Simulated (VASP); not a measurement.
**MgO: single point with r2SCAN**

Crystal: MgO.

```
Mg O
1.0
     0.00000    2.13515    2.13515
     2.13515    0.00000    2.13515
     2.13515    2.13515    0.00000
Mg O
1 1
Direct
  0.00000 0.00000 0.00000
  0.50000 0.50000 0.52070
```

This cell differs from its parent crystal: all O atoms moved +0.062 Å, as atom 2 along Cartesian [1 1 0].

- Program: VASP 6.6.1
- Task: single point
- Functional: r2SCAN
- Potentials or basis: VASP PAW PBE potentials, release 64 (Mg_sv, O)
- Cutoff: 920 eV
- k mesh: 10 × 10 × 10
- Occupations: gaussian, width 0.05 eV
- Spin: no spin polarisation
- Dipole correction: no
- Further INCAR settings: ALGO = Normal; EDIFF = 1e-06; NBANDS = 15

```
Pressure               : -6.2 GPa
Largest force          : 0.294 eV/Å
Band gap on the k mesh : 5.24 eV
```

Forces in eV/Å, atoms in the order of the input:
```
Mg   0.208  0.208  0.000
O   -0.208 -0.208  0.000
```

Stress tensor (GPa, compression positive):
```
-5.96 -0.07  0.00
-0.07 -5.96  0.00
 0.00  0.00 -6.56
```

Levels at points of the mesh, in eV from the valence-band top:
```
           k point  band 5  band 6  band 7  band 8  band 9  band 10  band 11  band 12
(0.00, 0.00, 0.00)  -17.98   -0.01    0.00    0.00    5.24    16.62    16.63    16.64
(0.50, 0.00, 0.00)  -16.81   -4.42   -0.63   -0.62    8.56    13.33    17.07    17.10
(0.00, 0.00, 0.50)  -16.81   -4.42   -0.63   -0.63    8.56    13.35    17.08    17.09
(0.50, 0.50, 0.00)  -16.61   -3.91   -1.31   -1.31    9.99    10.68    13.86    19.80
(0.00, 0.50, 0.50)  -16.61   -3.90   -1.31   -1.31    9.99    10.68    13.86    19.81
```

Wall time 5.3 min on 1 thread of AMD EPYC 7R13 Processor (Zen 3) (shared host), peak memory 0.22 GiB.

Caveat: the cell differs from its parent crystal (all O atoms moved +0.062 Å, as atom 2 along Cartesian [1 1 0]); the cell stands under tension; the PAW data sets were made with another functional, which shifts forces and pressure a little.
